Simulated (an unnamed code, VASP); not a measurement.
# Two plane-wave programs on Al2InN3

```
CELL_PARAMETERS angstrom
3.22669 0.00000 0.00000
-1.61334 2.79439 0.00000
0.00000 0.00000 8.02387
ATOMIC_POSITIONS crystal
Al 0.00000 0.00000 0.98991
Al 0.66667 0.33333 0.67984
In 0.33333 0.66667 0.33650
N 0.66667 0.33333 0.91495
N 0.33333 0.66667 0.60781
N 0.00000 0.00000 0.22100
```

Alike in both runs: task single point; functional HSE06; k mesh 6 × 6 × 2; no spin polarisation.

|  | VASP | unnamed code |
| --- | --- | --- |
| version | VASP 6.6.1 | unnamed code |
| potentials or method | VASP PAW PBE potentials, release 64 (Al, In_d, N) | plane waves, PAW |
| plane-wave cutoff (eV) | 520 | 420 |
| occupations | gaussian, width 0.01 eV | fixed |
| valence electrons in the cell | 34 | 34 |

|  | VASP | unnamed code | unnamed code less VASP |
| --- | --- | --- | --- |
| gap on the k mesh at the Fermi level (eV) | 2.30 | 2.32 | +0.027 |
| pressure (GPa) | -1.0 | -1.0 | -0.05 |
| traceless stress, the component that is largest in VASP (GPa) | -0.45 | -0.40 | +0.046 |
| rms of the force components (eV/Å) | 0.066 | 0.069 | +0.0035 |

Atom by atom the forces differ by 0.010 eV/Å (rms over components). The unnamed code's warnings: stress exchange threshold loose, stress scf threshold loose.

Time and hardware:

- unnamed code: 48 s of wall time on 4 threads of an Arm Neoverse V1, started by `dft run input.yaml --threads 4 --pin off --max-ram 6451MiB --backend cpu --events-out ev --progress --plain --runs-dir out`.

Each time is that of a single run on a host shared with other jobs, which can slow it. A time includes anything else that the run computed. The unnamed code was a development build.
